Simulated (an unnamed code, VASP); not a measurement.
**Two plane-wave programs on Zn**

```
CELL_PARAMETERS angstrom
2.63288 0.00000 0.00000
-1.31644 2.28014 0.00000
0.00000 0.00000 5.10938
ATOMIC_POSITIONS crystal
Zn 0.33333 0.66667 0.25000
Zn 0.66667 0.33333 0.75000
```

Alike in both runs: task relaxation of cell and atoms; functional PBE; k mesh 18 × 18 × 8; occupations fermi-dirac, width 0.15 eV; no spin polarisation.

```csv
,VASP,unnamed code
version,VASP 6.6.1,unnamed code
potentials or method,"VASP PAW PBE potentials, release 64 (Zn)","scalar-relativistic, plane waves, PAW"
plane-wave cutoff (eV),550,600
valence electrons in the cell,24,24
```

|  | VASP | unnamed code | unnamed code less VASP |
| --- | --- | --- | --- |
| gap on the k mesh at the Fermi level, each at its own relaxed structure (eV) | none | none | - |
| relaxed volume (Å³/atom) | 15.35 | 15.30 | -0.054 |
| relaxed length of the cell vector where the two differ most in proportion (Å) | 2.647 | 2.641 | -0.0058 |

A gap of «none» marks a metal or a gap that the smearing closes.

Time and hardware:

|  | VASP | unnamed code |
| --- | --- | --- |
| wall time | not given | 51 s |
| run on | 4 cores (one MPI rank each) | 1 thread |
| processor | Intel Xeon Platinum 8375C (Ice Lake) | Intel Xeon at 2.7 GHz |
| launch command | `mpirun -np 4 vasp_std > vasp.out` | `dft run input.yaml --threads 1 --pin off --max-ram 3072MiB --backend cpu --events-out ev --progress --plain --runs-dir out` |

Each time is that of a single run on a shared host, so it is rough. The unnamed code's time covers its whole relaxation, of 6 steps. The unnamed code was a development build.
